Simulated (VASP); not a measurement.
# Pd2PtS6 (P-31m) in VASP: notebook

Runs on Pd2PtS6. Level: PBE. Tasks: single point.

All numbers are computed with VASP 6.6.1; they aren't measurements. Logs are shortened: lines on timing, memory, paths and dates and some standing lists are left out, and cuts for length are marked.

## Step 1: The cell of the first run

The structure is trigonal, space group P-31m (No. 162). The conventional cell has a = 6.171 Å, b = 6.171 Å, c = 6.273 Å, α = 90.00°, β = 90.00°, γ = 120.00°. Within 3.2 Å of Pd (site symmetry 32) lie 6 S at 2.40 Å. Pt (site symmetry -3m) has 6 S at 2.40 Å within 3.2 Å. Within 3.3 Å of S (site symmetry m) lie 1 Pt at 2.40 Å and 2 Pd at 2.40 Å and 3 S at 3.21 to 3.22 Å.

## Step 2: Single point, PBE

File INCAR:

```
ALGO = Normal
EDIFF = 1E-6
ENCUT = 520
GGA = PE
ISIF = 2
ISMEAR = 0
LASPH = True
LCHARG = False
LREAL = False
LWAVE = False
NBANDS = 43
NELM = 100
PREC = Accurate
SIGMA = 0.1
```

File KPOINTS:

```
k-points
0
Gamma
  3 3 4
```

File POSCAR:

```
Pd2PtS6
1.0
    6.1705039000      0.0000000000      0.0000000000
   -3.0852520000      5.3438132000      0.0000000000
    0.0000000000      0.0000000000      6.2730940000
Pd Pt S
2 1 6
Direct
    0.6666667000      0.3333333000      0.0000000000
    0.3333333000      0.6666667000      0.0000000000
    0.0000000000      0.0000000000      0.0000000000
    0.6668830000      0.6668830000      0.1969960000
    0.3331170000      0.0000000000      0.1969960000
    0.0000000000      0.3331170000      0.1969960000
    0.0000000000      0.6668830000      0.8030040000
    0.6668830000      0.0000000000      0.8030040000
    0.3331170000      0.3331170000      0.8030040000
```

Potentials or basis: VASP PAW PBE potentials, release 64 (Pd, Pt, S).

Command:

```sh
$ cat potpaw_PBE.64/Pd/POTCAR potpaw_PBE.64/Pt/POTCAR potpaw_PBE.64/S/POTCAR > POTCAR
$ mpirun -np 1 vasp_std > vasp.out
```

OUTCAR:

```text
EDIFF = 1E-6
   ENCUT = 520
   GGA = PE
   ISIF = 2
   ISMEAR = 0
   LASPH = True
   LREAL = False
   NELM = 100
   PREC = Accurate

 ion  position               nearest neighbor table
   1  0.667  0.333  0.000-   6 2.40   8 2.40   5 2.40   7 2.40   9 2.40   4 2.40
   2  0.333  0.667  0.000-   7 2.40   5 2.40   8 2.40   6 2.40   4 2.40   9 2.40
   3  0.000  0.000  0.000-   5 2.40   8 2.40   4 2.40   9 2.40   6 2.40   7 2.40
   4  0.667  0.667  0.197-   3 2.40   2 2.40   1 2.40
   5  0.333  0.000  0.197-   3 2.40   2 2.40   1 2.40
   6  0.000  0.333  0.197-   3 2.40   1 2.40   2 2.40
   7  0.000  0.667  0.803-   3 2.40   2 2.40   1 2.40
   8  0.667  0.000  0.803-   3 2.40   1 2.40   2 2.40
   9  0.333  0.333  0.803-   3 2.40   1 2.40   2 2.40

  LATTYP: Found a hexagonal cell.
 ALAT       =     6.1705039000
 C/A-ratio  =     1.0166258869

  Lattice vectors:

 A1 = (   6.1705039000,   0.0000000000,   0.0000000000)
 A2 = (  -3.0852520000,   5.3438132000,   0.0000000000)
 A3 = (   0.0000000000,   0.0000000000,   6.2730940000)

Analysis of symmetry for initial positions (statically):
=====================================================================
 Subroutine PRICEL returns:
 Original cell was already a primitive cell.

 Routine SETGRP: Setting up the symmetry group for a
 hexagonal supercell.

 Subroutine GETGRP returns: Found 12 space group operations
 (whereof 12 operations were pure point group operations)
 out of a pool of 24 trial point group operations.

The static configuration has the point symmetry D_3d.

Analysis of symmetry for dynamics (positions and initial velocities):
=====================================================================
 Subroutine PRICEL returns:
 Original cell was already a primitive cell.

 Routine SETGRP: Setting up the symmetry group for a
 hexagonal supercell.

 Subroutine GETGRP returns: Found 12 space group operations
 (whereof 12 operations were pure point group operations)
 out of a pool of 24 trial point group operations.

The dynamic configuration has the point symmetry D_3d.

 Subroutine INISYM returns: Found 12 space group operations
 (whereof 12 operations are pure point group operations),
 and found     1 'primitive' translations

----------------------------------------------------------------------------------------

                                     Primitive cell

  volume of cell :     206.8491

  direct lattice vectors                    reciprocal lattice vectors
     6.170503900  0.000000000  0.000000000     0.162061319  0.093566146  0.000000000
    -3.085252000  5.343813200  0.000000000     0.000000000  0.187132290  0.000000000
     0.000000000  0.000000000  6.273094000     0.000000000  0.000000000  0.159410970

  length of vectors
     6.170503900  6.170503984  6.273094000     0.187132292  0.187132290  0.159410970

  position of ions in fractional coordinates (direct lattice)
     0.666666700  0.333333300  0.000000000
     0.333333300  0.666666700  0.000000000
     0.000000000  0.000000000  0.000000000
     0.666883000  0.666883000  0.196996000
     0.333117000  0.000000000  0.196996000
     0.000000000  0.333117000  0.196996000
     0.000000000  0.666883000  0.803004000
     0.666883000  0.000000000  0.803004000
     0.333117000  0.333117000  0.803004000

  ion indices of the primitive-cell ions
   primitive index   ion index
                 1           1
                 2           2
                 3           3
                 4           4
                 5           5
                 6           6
                 7           7
                 8           8
                 9           9

----------------------------------------------------------------------------------------

 KPOINTS: k-points

Automatic generation of k-mesh.
 Grid dimensions read from file:
 generate k-points for:    3    3    4

 Generating k-lattice:

  Cartesian coordinates                     Fractional coordinates (reciprocal lattice)
     0.054020440  0.031188715  0.000000000     0.333333333  0.000000000  0.000000000
     0.000000000  0.062377430  0.000000000     0.000000000  0.333333333  0.000000000
     0.000000000  0.000000000  0.039852743     0.000000000  0.000000000  0.250000000

  Length of vectors
     0.062377431  0.062377430  0.039852743

  Shift w.r.t. Gamma in fractional coordinates (k-lattice)
     0.000000000  0.000000000  0.000000000

 Subroutine IBZKPT returns following result:
 ===========================================

 Found     10 irreducible k-points:

 Following reciprocal coordinates:
            Coordinates               Weight
  0.000000  0.000000  0.000000      1.000000
  0.333333  0.000000  0.000000      6.000000
  0.333333  0.333333  0.000000      2.000000
  0.000000  0.000000  0.250000      2.000000
  0.333333  0.000000  0.250000     12.000000
  0.333333  0.333333  0.250000      2.000000
 -0.333333 -0.333333  0.250000      2.000000
  0.000000  0.000000  0.500000      1.000000
  0.333333  0.000000  0.500000      6.000000
  0.333333  0.333333  0.500000      2.000000
   k-points           NKPTS =     10   k-points in BZ     NKDIM =     10   number of bands    NBANDS=     43
   number of dos      NEDOS =    301   number of ions     NIONS =      9
   total plane-waves  NPLWV = 110592
   dimension x,y,z NGX =    48 NGY =   48 NGZ =   48
   dimension x,y,z NGXF=    96 NGYF=   96 NGZF=   96
   ions per type =               2   1   6
   NGX,Y,Z   is equivalent  to a cutoff of  12.93, 12.93, 12.72 a.u.
   NGXF,Y,Z  is equivalent  to a cutoff of  25.86, 25.86, 25.44 a.u.
 SYSTEM =  unknown system
   PREC   = accura    normal or accurate (medium, high low for compatibility)
   ISTART =      0    job   : 0-new  1-cont  2-samecut
   ICHARG =      2    charge: 1-file 2-atom 10-const
   ISPIN  =      1    spin polarized calculation?
   LNONCOLLINEAR =      F non collinear calculations
   LSORBIT =      F    spin-orbit coupling
   LASPH  =      T    aspherical Exc in radial PAW
   ENCUT  =  520.0 eV  38.22 Ry    6.18 a.u.  11.47 11.47 11.66*2*pi/ulx,y,z
   NELM   =    100;   NELMIN=  2; NELMDL= -5     # of ELM steps
   EDIFF  = 0.1E-05   stopping-criterion for ELM
   LREAL  =      F    real-space projection
   EDIFFG = 0.1E-04   stopping-criterion for IOM
   NSW    =      0    number of steps for IOM
   IBRION =     -1    ionic relax: 0-MD 1-quasi-New 2-CG
   NFREE  =      0    steps in history (QN), initial steepest desc. (CG)
   ISIF   =      2    stress and relaxation
   ISYM   =      2    0-nonsym 1-usesym 2-fastsym
   POTIM  = 0.5000    time-step for ionic-motion
   TEBEG  =    0.0;   TEEND  =   0.0 temperature during run
   PSTRESS=    0.0 pullay stress
   NELECT =      66.0000    total number of electrons
   NUPDOWN=      -1.0000    fix difference up-down
   EMIN   =  10.00;   EMAX   =-10.00  energy-range for DOS
   EFERMI =   0.00;   METHOD = LEGACY
   ISMEAR =     0;   SIGMA  =   0.10  broadening in eV -4-tet -1-fermi 0-gaus
   EFERMI_NEDOS =   21; number of points for ismear=-14 and -15
   IALGO  =     38    algorithm
   IMIX   =      4    mixing-type and parameters
     AMIX     =   0.40;   BMIX     =  1.00
     AMIX_MAG =   1.60;   BMIX_MAG =  1.00
  volume/ion in A,a.u.               =      22.98       155.10
  Fermi-wavevector in a.u.,A,eV,Ry     =   1.118678  2.113994 17.026867  1.251439
  Thomas-Fermi vector in A             =   2.255311
   LORBIT       =      0    0 simple, 1 ext, 2 COOP (PROOUT), +10 PAW based schemes
   GGA     = PE    functional components
   LHFCALC =     F    Hartree Fock is set to
   AEXX    =    0.0000 exact exchange contribution
   IVDW    =     0    specifies the selected vdW correction
   LEPSILON=     F    determine dielectric tensor
   LRPA    =     F    only Hartree local field effects (RPA)
 non-spin polarized calculation
 Gauss-broadening in eV      SIGMA  =   0.10
  energy-cutoff  :      520.00
  volume of cell :      206.85
 maximum number of plane-waves:      5603
 NGX is ok and might be reduce to    48

 number of electron      66.0000012 magnetization

 Free energy of the ion-electron system (eV)
  ---------------------------------------------------
  ext. energy  EPLUGINS =         0.00000000
  ---------------------------------------------------
  free energy    TOTEN  =       -43.45491291 eV

  energy without entropy =      -43.45491291  energy(sigma->0) =      -43.45491291

 E-fermi :   3.8094     XC(G=0):  -9.1003

 val. band max:        3.3699118911   @ k =   0.3333   0.0000   0.0000
 cond. band min:       4.5159524136   @ k =  -0.3333  -0.3333   0.2500
 fundamental gap:      1.1460405225
 Fermi energy:         3.8093904139

 k-point     1 :       0.0000    0.0000    0.0000
  band No.  band energies     occupation
      1     -10.4764      2.00000
      2      -8.7707      2.00000
      3      -8.7706      2.00000
      4      -8.7064      2.00000
      5      -8.7064      2.00000
      6      -8.4675      2.00000
[... 35 lines left out ...]
     42      10.0034      0.00000
     43      10.4312      0.00000

 k-point     2 :       0.3333    0.0000    0.0000
  band No.  band energies     occupation
      1     -10.0861      2.00000
      2      -9.1913      2.00000
      3      -8.8985      2.00000
      4      -8.7450      2.00000
      5      -8.6709      2.00000
      6      -8.5247      2.00000
[... 35 lines left out ...]
     42      10.5092      0.00000
     43      10.9049      0.00000

 k-point     3 :       0.3333    0.3333    0.0000
  band No.  band energies     occupation
      1      -9.5729      2.00000
      2      -9.3818      2.00000
      3      -9.3818      2.00000
      4      -8.6570      2.00000
      5      -8.6570      2.00000
      6      -8.5896      2.00000
[... 35 lines left out ...]
     42       9.7177      0.00000
     43      10.7796      0.00000

 k-point     4 :       0.0000    0.0000    0.2500
  band No.  band energies     occupation
      1     -10.4559      2.00000
      2      -8.7703      2.00000
      3      -8.7703      2.00000
      4      -8.7056      2.00000
      5      -8.7056      2.00000
      6      -8.5150      2.00000
[... 35 lines left out ...]
     42      10.3999      0.00000
     43      10.8562      0.00000

 k-point     5 :       0.3333    0.0000    0.2500
  band No.  band energies     occupation
      1     -10.0667      2.00000
      2      -9.1775      2.00000
      3      -8.9055      2.00000
      4      -8.7371      2.00000
      5      -8.6847      2.00000
      6      -8.5593      2.00000
[... 35 lines left out ...]
     42      10.6088      0.00000
     43      10.7769      0.00000

 k-point     6 :       0.3333    0.3333    0.2500
  band No.  band energies     occupation
      1      -9.5532      2.00000
      2      -9.3604      2.00000
      3      -9.3604      2.00000
      4      -8.6841      2.00000
      5      -8.6841      2.00000
      6      -8.6173      2.00000
[... 35 lines left out ...]
     42       9.3831      0.00000
     43      10.5581      0.00000

 k-point     7 :      -0.3333   -0.3333    0.2500
  band No.  band energies     occupation
      1      -9.5628      2.00000
      2      -9.3730      2.00000
      3      -9.3730      2.00000
      4      -8.6655      2.00000
      5      -8.6655      2.00000
      6      -8.6008      2.00000
[... 35 lines left out ...]
     42       9.8386      0.00000
     43      10.8077      0.00000

 k-point     8 :       0.0000    0.0000    0.5000
  band No.  band energies     occupation
      1     -10.4346      2.00000
      2      -8.7701      2.00000
      3      -8.7700      2.00000
      4      -8.7047      2.00000
      5      -8.7047      2.00000
      6      -8.5626      2.00000
[... 35 lines left out ...]
     42      11.2223      0.00000
     43      11.2417      0.00000

 k-point     9 :       0.3333    0.0000    0.5000
  band No.  band energies     occupation
      1     -10.0464      2.00000
      2      -9.1629      2.00000
      3      -8.9118      2.00000
      4      -8.7328      2.00000
      5      -8.6969      2.00000
      6      -8.5942      2.00000
[... 35 lines left out ...]
     42      10.5543      0.00000
     43      10.7897      0.00000

 k-point    10 :       0.3333    0.3333    0.5000
  band No.  band energies     occupation
      1      -9.5426      2.00000
      2      -9.3509      2.00000
      3      -9.3509      2.00000
      4      -8.6933      2.00000
      5      -8.6933      2.00000
      6      -8.6291      2.00000
[... 35 lines left out ...]
     42       9.5989      0.00000
     43      10.5043      0.00000

------------------------ aborting loop because EDIFF is reached ----------------------------------------

  FORCE on cell =-STRESS in cart. coord.  units (eV):
  Direction    XX          YY          ZZ          XY          YZ          ZX
  --------------------------------------------------------------------------------------
  -------------------------------------------------------------------------------------
  Total       -0.3875294     -0.3875294     -0.2431011      0.0000000      0.0000000     -0.0000000
  in kB       -3.0016600     -3.0016601     -1.8829719      0.0000000      0.0000000     -0.0000000
  external PRESSURE =      -2.6287640 kB  Pullay stress =       0.0000000 kB

 VOLUME and BASIS-vectors are now :
 -----------------------------------------------------------------------------
  energy-cutoff  :      520.00
  volume of cell :      206.85
      direct lattice vectors                 reciprocal lattice vectors
     6.170503900  0.000000000  0.000000000     0.162061319  0.093566146  0.000000000
    -3.085252000  5.343813200  0.000000000     0.000000000  0.187132290  0.000000000
     0.000000000  0.000000000  6.273094000     0.000000000  0.000000000  0.159410970

 POSITION                                       TOTAL-FORCE (eV/Angst)
 -----------------------------------------------------------------------------------
      3.08525      1.78127      0.00000         0.000000     -0.000000      0.000000
     -0.00000      3.56254      0.00000        -0.000000      0.000000      0.000000
      0.00000      0.00000      0.00000         0.000000      0.000000      0.000000
      2.05750      3.56370      1.23577         0.005395      0.009344     -0.037359
      2.05550      0.00000      1.23577        -0.010790     -0.000000     -0.037359
     -1.02775      1.78012      1.23577         0.005395     -0.009344     -0.037359
     -2.05750      3.56370      5.03732        -0.005395      0.009344      0.037359
      4.11500      0.00000      5.03732         0.010790      0.000000      0.037359
      1.02775      1.78012      5.03732        -0.005395     -0.009344      0.037359
 -----------------------------------------------------------------------------------
    total drift:                                0.000000     -0.000000      0.000000

  FREE ENERGIE OF THE ION-ELECTRON SYSTEM (eV)
  ---------------------------------------------------
  free  energy   TOTEN  =       -43.4549129127 eV

  energy  without entropy=      -43.4549129126  energy(sigma->0) =      -43.45491291
```

Run time: 2.7 min. Hardware: 1 thread of Intel Xeon Platinum 8375C at 2.90GHz (Ice Lake), shared host; peak memory 0.35 GiB.

Results:

```
Free energy            : -43.4549 eV
Pressure               : -0.3 GPa
Largest force          : 0.039 eV/Å
Band gap on the k mesh : 1.15 eV (least direct gap 1.16 eV)
```

Forces on the atoms (eV/Å):
```
Pd   0.000  0.000  0.000
Pd   0.000  0.000  0.000
Pt   0.000  0.000  0.000
S    0.005  0.009 -0.037
S   -0.011  0.000 -0.037
S    0.005 -0.009 -0.037
S   -0.005  0.009  0.037
S    0.011  0.000  0.037
S   -0.005 -0.009  0.037
```

Caveat: spin-orbit coupling is left out, which moves the levels of the heavy elements; this functional lacks dispersion, which binds layers or chains, so the pressure and a relaxed spacing across them are unreliable.

## Step 3: Single point, PBE

File INCAR:

```
PREC = Accurate
ENCUT = 520
EDIFF = 1E-6
ISMEAR = 0
SIGMA = 0.02
LREAL = False
LASPH = True
NELM = 80
ALGO = Normal
ISIF = 2
LWAVE = False
LCHARG = True
GGA = PE
LELF = True
LVHAR = True
NBANDS = 43
```

File KPOINTS:

```
Automatic mesh
0
Gamma
  6 6 6
```

File POSCAR:

```
Pd2PtS6
1.0
    6.1705039395      0.0000000289      0.0000000000
   -3.0852519948      5.3438131513      0.0000000000
    0.0000000000      0.0000000000      6.2730940000
Pd Pt S
2 1 6
Direct
    0.6666666667      0.3333333333      0.0000000000
    0.3333333333      0.6666666667      0.0000000000
    0.0000000000      0.0000000000      0.0000000000
    0.6668830000      0.6668830000      0.1969960000
    0.3331170000      0.0000000000      0.1969960000
    0.0000000000      0.3331170000      0.1969960000
    0.0000000000      0.6668830000      0.8030040000
    0.6668830000      0.0000000000      0.8030040000
    0.3331170000      0.3331170000      0.8030040000
```

Potentials or basis: VASP PAW PBE potentials, release 64 (Pd, Pt, S).

Command:

```sh
$ cat potpaw_PBE.64/Pd/POTCAR potpaw_PBE.64/Pt/POTCAR potpaw_PBE.64/S/POTCAR > POTCAR
$ mpirun -np 1 vasp_std > vasp.out
```

Run time: 6.6 min. Hardware: 1 thread of Intel Xeon Platinum 8375C at 2.90GHz (Ice Lake), shared host; peak memory 0.47 GiB.

It converged, with:

```
Free energy            : -43.4555 eV
Pressure               : -0.3 GPa
Largest force          : 0.035 eV/Å
Band gap on the k mesh : 1.00 eV (least direct gap 1.16 eV)
```

Forces on the atoms (eV/Å):
```
Pd   0.000  0.000  0.000
Pd   0.000  0.000  0.000
Pt   0.000  0.000  0.000
S    0.008  0.013 -0.031
S   -0.015  0.000 -0.031
S    0.008 -0.013 -0.031
S   -0.008  0.013  0.031
S    0.015  0.000  0.031
S   -0.008 -0.013  0.031
```

Stress tensor (GPa, compression positive):
```
-0.31  0.00  0.00
 0.00 -0.31  0.00
 0.00  0.00 -0.19
```

Levels at points of the mesh, in eV from the valence-band top:
```tsv
k point	band 29	band 30	band 31	band 32	band 33	band 34	band 35	band 36	band 37	band 38
(0.00, 0.00, 0.00)	-0.95	-0.95	-0.30	-0.30	-0.29	1.16	1.16	1.53	1.53	2.60
(0.50, 0.00, 0.00)	-1.16	-0.96	-0.88	-0.17	0.00	1.28	1.53	1.54	1.85	2.18
(0.00, 0.00, 0.50)	-1.06	-1.06	-0.84	-0.32	-0.32	1.50	1.50	1.84	1.84	2.69
(0.50, 0.00, 0.50)	-0.91	-0.88	-0.63	-0.50	-0.34	1.22	1.44	1.55	1.70	2.32
```

Caveat: spin-orbit coupling is left out, which moves the levels of the heavy elements; this functional lacks dispersion, which binds layers or chains, so the pressure and a relaxed spacing across them are unreliable.

## Step 4: Single point, PBE

File INCAR:

```
SYSTEM = Pd2PtS6
PREC = Accurate
ENCUT = 520
EDIFF = 1E-6
ISMEAR = 0
SIGMA = 0.02
LREAL = .False.
LASPH = .True.
NELM = 80
ALGO = Normal
ISIF = 2
LWAVE = .False.
LCHARG = .False.
GGA = PE
NBANDS = 43
```

File KPOINTS:

```
regular mesh
0
Gamma
  6 6 6
  0 0 0
```

POSCAR is that of step 3.

Command:

```sh
$ cat potpaw_PBE.64/Pd/POTCAR potpaw_PBE.64/Pt/POTCAR potpaw_PBE.64/S/POTCAR > POTCAR
$ mpirun -np 1 vasp_std > vasp.out
```

It took 5.4 min on 1 thread of Intel Xeon Platinum 8375C at 2.90GHz (Ice Lake), shared host; peak memory 0.48 GiB.

Results (log left out):

```yaml
Free_energy: -43.4555 eV
Pressure: -0.3 GPa
Largest_force: 0.035 eV/Å
Band_gap_on_the_k_mesh: 1.00 eV (least direct gap 1.16 eV)
```

Forces in eV/Å, atoms in the order of the input:
```
Pd   0.000  0.000  0.000
Pd   0.000  0.000  0.000
Pt   0.000  0.000  0.000
S    0.008  0.013 -0.031
S   -0.015  0.000 -0.031
S    0.008 -0.013 -0.031
S   -0.008  0.013  0.031
S    0.015  0.000  0.031
S   -0.008 -0.013  0.031
```

Stress tensor (GPa, compression positive):
```
-0.31  0.00  0.00
 0.00 -0.31  0.00
 0.00  0.00 -0.19
```

Levels at points of the mesh, in eV from the valence-band top:
```csv
k point,band 29,band 30,band 31,band 32,band 33,band 34,band 35,band 36,band 37,band 38
"(0.00, 0.00, 0.00)",-0.95,-0.95,-0.30,-0.30,-0.29,1.16,1.16,1.53,1.53,2.60
"(0.50, 0.00, 0.00)",-1.16,-0.96,-0.88,-0.17,0.00,1.28,1.53,1.54,1.85,2.18
"(0.00, 0.00, 0.50)",-1.06,-1.06,-0.84,-0.32,-0.32,1.50,1.50,1.84,1.84,2.69
"(0.50, 0.00, 0.50)",-0.91,-0.88,-0.63,-0.50,-0.34,1.22,1.44,1.55,1.70,2.32
```

Caveat: spin-orbit coupling is left out, which moves the levels of the heavy elements; this functional lacks dispersion, which binds layers or chains, so the pressure and a relaxed spacing across them are unreliable.
